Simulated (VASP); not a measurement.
A run of VASP 6.6.1 is set up as follows.

File INCAR:

```
PREC = Accurate
ENCUT = 520
EDIFF = 1E-6
ISMEAR = 0
SIGMA = 0.05
LREAL = F
LASPH = T
NELM = 150
ALGO = Normal
ISIF = 2
LWAVE = F
LCHARG = F
ISPIN = 2
MAGMOM = 3.28 0
LORBIT = 11
LMAXMIX = 4
GGA = PE
NBANDS = 20
```

File KPOINTS:

```
regular mesh
0
Gamma
  16 16 12
```

File POSCAR:

```
FePt
1.0
    2.7111836042      0.0000000000      0.0000000000
    0.0000000000      2.7111836042      0.0000000000
    0.0000000000      0.0000000000      3.7395568443
Fe Pt
1 1
Direct
    0.0000000000      0.0000000000      0.0000000000
    0.5000000000      0.5000000000      0.5000000000
```

Potentials or basis: VASP PAW PBE potentials, release 64 (Fe, Pt).

The run is started by

```sh
$ cat potpaw_PBE.64/Fe/POTCAR potpaw_PBE.64/Pt/POTCAR > POTCAR
$ mpirun -np 1 vasp_std > vasp.out
```

Estimate the pressure.

3.9 GPa.

What does it give for the net moment?

3.26 μB per cell.

What does it give for the site moments?

Fe +2.92; Pt +0.33 μB.

Caveat: the cell stands under pressure.

The PBE single point behind this (2 atoms in its input) took 2 min of wall time on one MPI rank of Intel Xeon 6975P-C (Granite Rapids). The host was shared with other jobs, which can slow a run.
